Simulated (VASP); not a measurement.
A run of VASP 6.6.1 is set up as follows.

Contents of INCAR:

```
SYSTEM = Zn
ALGO = Fast
EDIFF = 1E-6
ENCUT = 520
GGA = PS
ISIF = 2
ISMEAR = 0
LASPH = .True.
LCHARG = .False.
LREAL = .False.
LWAVE = .False.
NBANDS = 12
NELM = 60
PREC = Accurate
SIGMA = 0.1
```

The input KPOINTS:

```
k-points
0
Gamma
  24 24 24
  0 0 0
```

The input POSCAR:

```
Zn
1.0
    2.0988822405      1.2117902266      0.9449274780
   -2.0988822405      1.2117902266      0.9449274780
    0.0000000000     -2.4235804531      0.9449274781
Zn
1
Direct
    0.5000000000      0.5000000000      0.5000000000
```

Potentials or basis: VASP PAW PBE potentials, release 64 (Zn).

Launch:

```sh
$ cat potpaw_PBE.64/Zn/POTCAR > POTCAR
$ mpirun -np 1 vasp_std > vasp.out
```

Problem. What does it give for the band gap on the k mesh?

Solution. Zero (bands 6 and 7 overlap by 5.59 eV).

Problem. What does it give for the pressure?

Solution. 0.4 GPa.

Stress tensor (GPa, compression positive):
```
0.48 0.00 0.00
0.00 0.48 0.00
0.00 0.00 0.31
```

Caveat: the PAW data sets were made with another functional, which shifts forces and pressure a little.

The PBEsol single point behind this took 73 s of wall time on one MPI rank of AMD EPYC 9R45 (Zen 5). The host was shared with other jobs.
